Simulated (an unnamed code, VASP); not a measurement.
# Two plane-wave programs on MoRu2

The input INCAR:

```
SYSTEM = MoRu2
  PREC = Accurate
  ENCUT = 520
  EDIFF = 1E-6
  ISMEAR = 0
  SIGMA = 0.1
  LREAL = .False.
  LASPH = .True.
  NELM = 100
  ALGO = Fast
  ISIF = 2
  LWAVE = .False.
  LCHARG = .False.
  GGA = PE
  NBANDS = 51
```

The input KPOINTS:

```
regular mesh
0
Gamma
  6 6 2
  0 0 0
```

The input POSCAR:

```
MoRu2
1.0
    2.7690284300      0.0000000000      0.0000000000
   -1.3845142200      2.3980489700      0.0000000000
    0.0000000000      0.0000000000     13.4727486200
Mo Ru
2 4
Direct
    0.6666666700      0.3333333300      0.2500000000
    0.3333333300      0.6666666700      0.7500000000
    0.6666666700      0.3333333300      0.9166666700
    0.6666666700      0.3333333300      0.5833333300
    0.3333333300      0.6666666700      0.0833333300
    0.3333333300      0.6666666700      0.4166666700
```

Input for the unnamed code:

```yaml
crystal:
  lattice:
    - [2.76902843, 0.0, 0.0]
    - [-1.38451422, 2.39804897, 0.0]
    - [0.0, 0.0, 13.47274862]
  atoms:
    - { symbol: Mo, position: [0.66666667, 0.33333333, 0.25] }
    - { symbol: Mo, position: [0.33333333, 0.66666667, 0.75] }
    - { symbol: Ru, position: [0.66666667, 0.33333333, 0.91666667] }
    - { symbol: Ru, position: [0.66666667, 0.33333333, 0.58333333] }
    - { symbol: Ru, position: [0.33333333, 0.66666667, 0.08333333] }
    - { symbol: Ru, position: [0.33333333, 0.66666667, 0.41666667] }
basis:
  ecutwfc: 420
kpoints:
  mp_grid: { grid: [6, 6, 2] }
hamiltonian:
  xc: pbe
scf:
  occupations: { method: gaussian, width: 0.1 }
  lower_state_search: "off"
output:
  forces: true
  stress: true
  eigenvalues: true
```

Alike in both runs: task single point; functional PBE; k mesh 6 × 6 × 2; occupations gaussian, width 0.1 eV; no spin polarisation.

```csv
,VASP,unnamed code
version,VASP 6.6.1,unnamed code
potentials or method,"VASP PAW PBE potentials, release 64 (Mo_sv, Ru_pv)","scalar-relativistic, plane waves, PAW"
plane-wave cutoff (eV),520,420
valence electrons in the cell,84,92
```

|  | VASP | unnamed code | unnamed code less VASP |
| --- | --- | --- | --- |
| gap on the k mesh at the Fermi level (eV) | none | none | - |
| pressure (GPa) | -8.2 | -8.4 | -0.14 |
| traceless stress, the component that is largest in VASP (GPa) | -3.84 | -3.85 | -0.010 |
| rms of the force components (eV/Å) | 0.069 | 0.063 | -0.0059 |

Atom by atom the forces differ by 0.006 eV/Å (rms over components). A gap of «none» marks a metal or a gap that the smearing closes. VASP's potentials hold 84 valence electrons a cell and the unnamed code's 92, so a difference there can come from the potentials and not from the codes.

The k mesh is coarse, so the values compare programs but aren't converged.

Run times:

- unnamed code: 2.2 s of wall time on 1 thread of an AMD EPYC 7R13 (Zen 3), started by `dft run input.yaml --threads 1 --pin off --max-ram 2560MiB --backend cpu --events-out ev --progress --plain --runs-dir out`.

Each time is that of a single run on a shared host, so it is rough. A run may also have computed things that aren't shown. The unnamed code was a development build.
